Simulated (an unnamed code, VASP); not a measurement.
**Ir in VASP and in the unnamed code**

The input INCAR:

```
SYSTEM = Ir
PREC     = Accurate       ! precision mode
ENCUT    = 520            ! plane-wave cutoff, eV
EDIFF    = 1E-7           ! SCF threshold, eV
ISMEAR   = -1             ! smearing method
SIGMA    = 0.05           ! smearing width, eV
LREAL    = .False.        ! projectors in reciprocal space
LASPH    = .True.         ! aspherical terms in the spheres
NELM     = 150            ! most SCF steps
ALGO     = Normal         ! electronic algorithm
ISIF     = 2              ! what is computed and relaxed
LWAVE    = .False.        ! write WAVECAR
LCHARG   = .False.        ! write CHGCAR
ISPIN    = 2              ! spin polarisation
MAGMOM   = 1              ! initial moments
LORBIT   = 11             ! projections on sites
LMAXMIX  = 4              ! l up to which the mixer works
GGA      = CA             ! functional
NBANDS   = 14             ! bands
```

KPOINTS

```
Automatic mesh
0
Gamma
  23 23 23
  0 0 0
```

POSCAR

```
Ir
1.0
    0.0000000000      1.9058274255      1.9058274255
    1.9058274255      0.0000000000      1.9058274255
    1.9058274255      1.9058274255      0.0000000000
Ir
1
Direct
    0.0000000000      0.0000000000      0.0000000000
```

Input for the unnamed code:

```yaml
crystal:
  lattice:
    - [0.0, 1.9058274255, 1.9058274255]
    - [1.9058274255, 0.0, 1.9058274255]
    - [1.9058274255, 1.9058274255, 0.0]
  atoms:
    - { symbol: Ir, position: [0.0, 0.0, 0.0], spin: 1.0 }
hamiltonian:
  xc: lda
  pseudopotentials:
    kind: paw
    paw:
      Ir: "pseudopotentials/Ir.paw"
basis:
  ecutwfc: 420
  fft_grid_basis: typed
kpoints:
  mp_grid: { grid: [23, 23, 23], shift: [0, 0, 0] }
magnetization:
  spin_polarized: true
scf:
  occupations: { method: fermi_dirac, width: 0.05 }
```

Alike in both runs: task single point; functional LDA; k mesh 23 × 23 × 23; occupations fermi-dirac, width 0.05 eV; collinear spin.

|  | VASP | unnamed code |
| --- | --- | --- |
| version | VASP 6.6.1 | unnamed code |
| potentials or method | VASP PAW LDA potentials, release 64 (Ir), cutoff 520 eV | plane waves (420 eV) with PAW, scalar-relativistic |
| valence electrons in the cell | 9 | 17 |

|  | VASP | unnamed code | unnamed code less VASP |
| --- | --- | --- | --- |
| net moment per atom (μB) | 0.00 | 0.00 | 0.000 |

LDA's correlation is that of Perdew and Zunger in VASP and of Perdew and Wang (1992) in the unnamed code. VASP's potentials hold 9 valence electrons a cell and the unnamed code's 17, so a difference there can come from the potentials and not from the codes. The unnamed code's warnings: seeded moment not kept.

Spin-orbit coupling is off throughout.
